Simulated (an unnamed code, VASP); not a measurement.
**Mn: VASP beside the unnamed code**

```
Mn
1.0
     3.91757    0.00000    0.00000
    -1.95879    3.39272    0.00000
     0.00000    0.00000    2.46488
Mn
3
Direct
  0.00000 0.00000 0.00000
  0.33333 0.66667 0.50000
  0.66667 0.33333 0.50000
```

Alike in both runs: task single point; functional LDA; k mesh 11 × 11 × 15; occupations fermi-dirac, width 0.1 eV; no spin polarisation.

|  | VASP | unnamed code |
| --- | --- | --- |
| version | VASP 6.6.1 | unnamed code |
| potentials or method | VASP PAW LDA potentials, release 64 (Mn_pv), cutoff 520 eV | plane waves (420 eV) with PAW, scalar-relativistic |
| valence electrons in the cell | 39 | 45 |

VASP gave:

| Quantity | Value |
| --- | --- |
| pressure (GPa) | -20.7 |
| traceless stress, the component that is largest in VASP (GPa) | 0.92 |

Which values does the unnamed code return?

Pressure (GPa): -21.1; traceless stress, the component that is largest in VASP (GPa): 1.05.

LDA's correlation is that of Perdew and Zunger in VASP and of Perdew and Wang (1992) in the unnamed code. VASP's potentials hold 39 valence electrons a cell and the unnamed code's 45, so a difference there can come from the potentials and not from the codes.

Run times:

- unnamed code: 3.1 s of wall time on 2 threads of an Intel Xeon Platinum 8259CL (Skylake/Cascade Lake), started by `dft run input.yaml --threads 2 --pin off --max-ram 5120MiB --backend cpu --events-out ev --progress --plain --runs-dir out`.

Each time is that of a single run on a host shared with other jobs, which can slow it. A time includes anything else that the run computed. The unnamed code was a development build. These times show the scale of the cost.
